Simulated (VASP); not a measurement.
**Ag: single point with LDA**

Crystal: Ag.

```xyz
1
Lattice="-2.1091 2.1091 3.6686 2.1091 -2.1091 3.6686 2.1091 2.1091 -3.6686" Properties=species:S:1:pos:R:3 pbc="T T T"
Ag    0.0000    0.0000    0.0000
```

```yaml
Program: VASP 6.6.1
Task: single point
Functional: LDA
Potentials_or_basis: VASP PAW LDA potentials, release 64 (Ag)
Cutoff: 500 eV
k_mesh: 8 × 8 × 8
Occupations: methfessel-paxton, width 0.05 eV
Spin: no spin polarisation
Dipole_correction: no
Further_INCAR_settings: ALGO = Normal; EDIFF = 1e-06; NBANDS = 12
```

```yaml
Pressure: -3.4 GPa
Band_gap_on_the_k_mesh: zero (an odd number of electrons rules out a gap without spin polarisation)
```

Stress tensor (GPa, compression positive):
```
-3.83  0.00  0.00
 0.00 -3.83  0.00
 0.00  0.00 -2.69
```

Levels at points of the mesh, in eV from the Fermi level:
| k point | band 4 | band 5 | band 6 | band 7 | band 8 | band 9 |
| --- | --- | --- | --- | --- | --- | --- |
| (0.00, 0.00, 0.00) | -3.08 | -3.01 | -2.07 | 7.91 | 8.38 | 8.38 |
| (0.50, 0.00, 0.00) | -3.01 | -2.98 | 0.18 | 1.82 | 6.24 | 8.40 |
| (0.50, 0.50, 0.00) | -3.00 | -2.93 | 1.47 | 2.75 | 4.75 | 5.51 |
| (0.50, 0.50, 0.50) | -2.99 | -2.99 | 0.06 | 1.84 | 6.47 | 6.47 |

It took 26 s on 1 thread of Intel Xeon 8481C (shared host), peak memory 0.19 GiB.

Caveat: the cell stands under tension.
